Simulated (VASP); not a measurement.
Wanted: the native input for a VASP 6.6.1 run.

```yaml
Task: single point
Functional: PBE
Potentials_or_basis: VASP PAW PBE potentials, release 64 (Ta_pv, Al, F)
Cutoff: 600 eV
k_mesh: 5 × 6 × 6
Occupations: gaussian, width 0.2 eV
Spin: no spin polarisation
Dipole_correction: no
Further_INCAR_settings: ALGO = Normal; EDIFF = 1e-06; NBANDS = 20
```

The structure of TaAl2F lies in POSCAR:

```
TaAl2F
1.0
    4.3259759718      0.0000000000      0.0000000000
    0.0000000000      1.4255052193      5.2469891697
    0.0000000000     -1.4255052193      5.2469891697
Ta Al F
1 2 1
Direct
    0.5000000000      0.5899630677      0.5899630677
    0.0000000000      0.1927344366      0.1927344366
    0.5000000000      0.8495611706      0.8495611706
    0.0000000000      0.3677413251      0.3677413251
```

The cell was generated, and may not be a known phase.

The input as run:

INCAR

```
SYSTEM = TaAl2F
PREC = Accurate
ENCUT = 600
EDIFF = 1E-6
ISMEAR = 0
SIGMA = 0.2
LREAL = .False.
LASPH = .True.
NELM = 120
ALGO = Normal
ISIF = 2
LWAVE = .False.
LCHARG = .True.
GGA = PE
LELF = .True.
LVHAR = .True.
NBANDS = 20
GGA_COMPAT = .False.
```

KPOINTS

```
Automatic mesh
0
Gamma
  5 6 6
  0 0 0
```

Potentials or basis: VASP PAW PBE potentials, release 64 (Ta_pv, Al, F).

Command:

```bash
$ cat potpaw_PBE.64/Ta_pv/POTCAR potpaw_PBE.64/Al/POTCAR potpaw_PBE.64/F/POTCAR > POTCAR
$ mpirun -np 1 vasp_std > vasp.out
```

Results of the run:

```
Pressure               : 0.1 GPa
Largest force          : 0.071 eV/Å
Band gap on the k mesh : zero (bands 12 and 13 overlap by 0.22 eV)
```

Caveat: the k points lie up to 0.38 Å⁻¹ apart; spin-orbit coupling is left out, which moves the levels of the heavy elements.

Run time: 2 min on 1 thread of Intel Xeon 8481C, with other jobs on the host, peak memory 0.31 GiB.
